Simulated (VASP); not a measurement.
# Ir (Cmce) in VASP: single point with r2SCAN

Aim: the single point of Ir with r2SCAN.

All numbers are computed with VASP 6.6.1; they aren't measurements. Logs are shortened: lines on timing, memory, paths and dates and some standing lists are left out, and cuts for length are marked.

### Step 1. The cell of the first run

The typed cell holds 4 atoms: a = 4.661 Å, b = 4.661 Å, c = 3.844 Å, α = 90.00°, β = 90.00°, γ = 131.05°.

### Step 2. Single point, r2SCAN

POSCAR reads:

```
Ir
1.0
    1.9307155955     -4.2419513811      0.0000000000
    1.9307155955      4.2419513811      0.0000000000
    0.0000000000      0.0000000000      3.8439049903
Ir
4
Direct
    0.1443220457      0.8556779543     -0.0000738205
    0.6443220457      0.3556779543      0.5000738205
    0.8556779543      0.1443220457      1.0000738205
    0.3556779543      0.6443220457      0.4999261795
```

INCAR.step1 reads:

```
SYSTEM = Ir
PREC = Accurate ; ENCUT = 520
ISMEAR = 0 ; SIGMA = 0.1
LREAL = .FALSE. ; LASPH = .TRUE.
NELM = 100 ; NBANDS = 26
GGA = PE ; ALGO = Normal
EDIFF = 1E-4 ; LWAVE = .TRUE.
LCHARG = .FALSE.
```

INCAR.step2 reads:

```
SYSTEM = Ir
PREC = Accurate ; ENCUT = 520
EDIFF = 1E-6 ; ISMEAR = 0
SIGMA = 0.1 ; LREAL = .FALSE.
LASPH = .TRUE. ; NELM = 100
ALGO = Normal ; ISIF = 2
LWAVE = .FALSE. ; LCHARG = .FALSE.
METAGGA = R2SCAN ; LMIXTAU = .TRUE.
NBANDS = 26 ; ISTART = 1
```

KPOINTS reads:

```
Automatic mesh
0
G
  6 6 4
  0 0 0
```

Potentials or basis: VASP PAW PBE potentials, release 64 (Ir).

Launch:

```sh
cat potpaw_PBE.64/Ir/POTCAR > POTCAR
cp INCAR.step1 INCAR
mpirun -np 1 vasp_std > vasp.out
cp INCAR.step2 INCAR
mpirun -np 1 vasp_std > vasp.out
```

OUTCAR:

```text
SYSTEM = Ir
   PREC = Accurate
   ENCUT = 520
   EDIFF = 1E-6
   ISMEAR = 0
   LREAL = .FALSE.
   LASPH = .TRUE.
   NELM = 100
   ISIF = 2
   METAGGA = R2SCAN
   ISTART = 1

 ion  position               nearest neighbor table
   1  0.144  0.856  1.000-   3 2.45   4 2.63   4 2.63   3 2.63   3 2.63   2 2.72   2 2.72   2 2.72
                             2 2.72
   2  0.644  0.356  0.500-   4 2.45   3 2.63   3 2.63   4 2.63   4 2.63   1 2.72   1 2.72   1 2.72
                             1 2.72
   3  0.856  0.144  0.000-   1 2.45   2 2.63   2 2.63   1 2.63   1 2.63   4 2.72   4 2.72   4 2.72
                             4 2.72
   4  0.356  0.644  0.500-   2 2.45   1 2.63   1 2.63   2 2.63   2 2.63   3 2.72   3 2.72   3 2.72
                             3 2.72

  LATTYP: Found a base centered orthorhombic cell.
 ALAT       =     3.8614311910
 B/A-ratio  =     2.1970876451
 C/A-ratio  =     0.9954612164

  Lattice vectors:

 A1 = (   1.9307155955,  -4.2419513811,   0.0000000000)
 A2 = (   1.9307155955,   4.2419513811,   0.0000000000)
 A3 = (   0.0000000000,   0.0000000000,   3.8439049903)

Analysis of symmetry for initial positions (statically):
=====================================================================
 Subroutine PRICEL returns:
 Original cell was already a primitive cell.

 Routine SETGRP: Setting up the symmetry group for a
 base centered orthorhombic supercell.

 Subroutine GETGRP returns: Found  8 space group operations
 (whereof  4 operations were pure point group operations)
 out of a pool of  8 trial point group operations.

The static configuration has the point symmetry C_2h.
 The point group associated with its full space group is D_2h.

Analysis of symmetry for dynamics (positions and initial velocities):
=====================================================================
 Subroutine PRICEL returns:
 Original cell was already a primitive cell.

 Routine SETGRP: Setting up the symmetry group for a
 base centered orthorhombic supercell.

 Subroutine GETGRP returns: Found  8 space group operations
 (whereof  4 operations were pure point group operations)
 out of a pool of  8 trial point group operations.

The dynamic configuration has the point symmetry C_2h.
 The point group associated with its full space group is D_2h.

 Subroutine INISYM returns: Found  8 space group operations
 (whereof  4 operations are pure point group operations),
 and found     1 'primitive' translations

----------------------------------------------------------------------------------------

                                     Primitive cell

[... 97 lines left out ...]
   NSW    =      0    number of steps for IOM
   IBRION =     -1    ionic relax: 0-MD 1-quasi-New 2-CG
   NFREE  =      0    steps in history (QN), initial steepest desc. (CG)
   ISIF   =      2    stress and relaxation
   ISYM   =      2    0-nonsym 1-usesym 2-fastsym
   POTIM  = 0.5000    time-step for ionic-motion
   TEBEG  =    0.0;   TEEND  =   0.0 temperature during run
   PSTRESS=    0.0 pullay stress
   NELECT =      36.0000    total number of electrons
   NUPDOWN=      -1.0000    fix difference up-down
   EMIN   =  10.00;   EMAX   =-10.00  energy-range for DOS
   EFERMI =   0.00;   METHOD = LEGACY
   ISMEAR =     0;   SIGMA  =   0.10  broadening in eV -4-tet -1-fermi 0-gaus
   EFERMI_NEDOS =   21; number of points for ismear=-14 and -15
   IALGO  =     38    algorithm
   IMIX   =      4    mixing-type and parameters
     AMIX     =   0.40;   BMIX     =  1.00
     AMIX_MAG =   1.60;   BMIX_MAG =  1.00
  volume/ion in A,a.u.               =      15.74       106.22
  Fermi-wavevector in a.u.,A,eV,Ry     =   1.358773  2.567708 25.119934  1.846263
  Thomas-Fermi vector in A             =   2.485577
   LORBIT       =      0    0 simple, 1 ext, 2 COOP (PROOUT), +10 PAW based schemes
   METAGGA = R2SCAN    functional components
   LHFCALC =     F    Hartree Fock is set to
   AEXX    =    0.0000 exact exchange contribution
   IVDW    =     0    specifies the selected vdW correction
   LEPSILON=     F    determine dielectric tensor
   LRPA    =     F    only Hartree local field effects (RPA)
 non-spin polarized calculation
 Gauss-broadening in eV      SIGMA  =   0.10
  energy-cutoff  :      520.00
  volume of cell :       62.96
 maximum number of plane-waves:      1718
 NGX is ok and might be reduce to    36

 number of electron      35.9999999 magnetization

 Free energy of the ion-electron system (eV)
  ---------------------------------------------------
  ext. energy  EPLUGINS =         0.00000000
  ---------------------------------------------------
  free energy    TOTEN  =      -207.93710802 eV

  energy without entropy =     -207.92388952  energy(sigma->0) =     -207.93049877

 E-fermi :   8.6230     XC(G=0): -14.3794

 val. band max:        8.5839374969   @ k =   0.5000   0.1667   0.0000
 cond. band min:       8.6451825448   @ k =   0.3333   0.0000   0.0000
 fundamental gap:      0.0612450479
 Fermi energy:         8.6229981982

 k-point     1 :       0.0000    0.0000    0.0000
  band No.  band energies     occupation
      1      -1.9831      2.00000
      2       1.1323      2.00000
      3       1.4832      2.00000
      4       1.7368      2.00000
      5       1.9286      2.00000
      6       2.2801      2.00000
[... 685 lines left out ...]
     25      14.0159      0.00000
     26      17.7512      0.00000

 [... further k-points ...]

------------------------ aborting loop because EDIFF is reached ----------------------------------------

  FORCE on cell =-STRESS in cart. coord.  units (eV):
  Direction    XX          YY          ZZ          XY          YZ          ZX
  --------------------------------------------------------------------------------------
  -------------------------------------------------------------------------------------
  Total        0.6832434      1.0314327      0.6738689      0.0000000     -0.0000000      0.0000000
  in kB       17.3859894     26.2461037     17.1474438      0.0000000     -0.0000000      0.0000000
  external PRESSURE =      20.2598456 kB  Pullay stress =       0.0000000 kB

 VOLUME and BASIS-vectors are now :
 -----------------------------------------------------------------------------
  energy-cutoff  :      520.00
  volume of cell :       62.96
      direct lattice vectors                 reciprocal lattice vectors
     1.930715595 -4.241951381  0.000000000     0.258971337 -0.117870281  0.000000000
     1.930715595  4.241951381  0.000000000     0.258971337  0.117870281  0.000000000
     0.000000000  0.000000000  3.843904990     0.000000000  0.000000000  0.260152112

 POSITION                                       TOTAL-FORCE (eV/Angst)
 -----------------------------------------------------------------------------------
      1.93072      3.01754      3.84362         0.000000      0.069803      0.003904
      1.93072     -1.22441      1.92224         0.000000      0.069803     -0.003904
      1.93072     -3.01754      0.00028         0.000000     -0.069803     -0.003904
      1.93072      1.22441      1.92167         0.000000     -0.069803      0.003904
 -----------------------------------------------------------------------------------
    total drift:                                0.000000     -0.000000      0.000000

  FREE ENERGIE OF THE ION-ELECTRON SYSTEM (eV)
  ---------------------------------------------------
  free  energy   TOTEN  =      -207.9371080222 eV

  energy  without entropy=     -207.9238895168  energy(sigma->0) =     -207.93049877
```

OUTCAR.step1:

```text
SYSTEM = Ir
   PREC = Accurate
   ENCUT = 520
   ISMEAR = 0
   LREAL = .FALSE.
   LASPH = .TRUE.
   NELM = 100
[... 932 lines left out ...]
      1.93072     -1.22441      1.92224         0.000000      0.137791     -0.004000
      1.93072     -3.01754      0.00028         0.000000     -0.137791     -0.004000
      1.93072      1.22441      1.92167         0.000000     -0.137791      0.004000
 -----------------------------------------------------------------------------------
    total drift:                                0.000000     -0.000000      0.000000

  FREE ENERGIE OF THE ION-ELECTRON SYSTEM (eV)
  ---------------------------------------------------
  free  energy   TOTEN  =       -33.8641173305 eV

  energy  without entropy=      -33.8499172217  energy(sigma->0) =      -33.85701728
```

OSZICAR.step1:

```text
N       E                     dE             d eps       ncg     rms          rms(c)
DAV:   1     0.357093262311E+03    0.35709E+03   -0.16231E+04  2028   0.138E+03
DAV:   2    -0.170238167358E+02   -0.37412E+03   -0.35330E+03  2036   0.408E+02
DAV:   3    -0.352740893917E+02   -0.18250E+02   -0.16998E+02  2384   0.962E+01
DAV:   4    -0.358886636901E+02   -0.61457E+00   -0.60555E+00  2258   0.160E+01
DAV:   5    -0.358996105514E+02   -0.10947E-01   -0.10944E-01  2256   0.212E+00    0.273E+01
DAV:   6    -0.341722553665E+02    0.17274E+01   -0.29923E+00  2196   0.168E+01    0.113E+01
DAV:   7    -0.338878766296E+02    0.28438E+00   -0.79349E-01  2484   0.808E+00    0.289E+00
DAV:   8    -0.338643339003E+02    0.23543E-01   -0.28322E-02  2108   0.144E+00    0.294E-01
DAV:   9    -0.338641102081E+02    0.22369E-03   -0.18488E-03  2630   0.373E-01    0.983E-02
DAV:  10    -0.338641173305E+02   -0.71224E-05   -0.72208E-05  1120   0.679E-02
   1 F= -.33864117E+02 E0= -.33857017E+02  d E =-.142001E-01
```

It took 3 min on 1 thread of AMD EPYC 7R13, shared host; peak memory 0.22 GiB.

Results:

```
Free energy            : -207.9371 eV
Pressure               : 2.0 GPa
Largest force          : 0.070 eV/Å
Band gap on the k mesh : zero (bands 18 and 19 overlap by 2.14 eV)
```

Forces on the atoms (eV/Å):
```
Ir   0.000  0.070  0.004
Ir   0.000  0.070 -0.004
Ir   0.000 -0.070 -0.004
Ir   0.000 -0.070  0.004
```

Levels at points of the mesh, in eV from the Fermi level:
```
           k point  band 14  band 15  band 16  band 17  band 18  band 19  band 20  band 21  band 22  band 23
(0.00, 0.00, 0.00)    -1.08    -1.07    -1.00     0.56     0.79     1.36     1.53     1.55     1.73     2.56
(0.50, 0.00, 0.00)    -2.53    -2.26    -2.26    -1.55    -1.55     0.22     0.22     0.30     0.30     4.24
(0.50, 0.50, 0.00)    -0.79    -0.06     0.53     0.53     1.30     1.33     1.55     1.55     1.71     2.47
(0.00, 0.00, 0.50)    -2.65    -2.34    -2.34    -2.27    -2.27    -0.83    -0.83     0.04     0.04     7.93
(0.50, 0.00, 0.50)    -2.55    -1.90    -1.90    -0.48    -0.48     0.68     0.68     2.52     2.52     2.84
(0.50, 0.50, 0.50)    -2.81    -2.18    -2.18    -0.74    -0.74     0.67     0.67     1.24     1.24     2.40
```

Caveat: the k points lie up to 0.41 Å⁻¹ apart, too coarse for converged energies and pressures of a metal; the PAW data sets were made with another functional, which shifts forces and pressure a little; spin-orbit coupling is left out, which moves the levels of the heavy elements.

The gap in the log of VASP goes by the Fermi energy; the results here count the filled bands.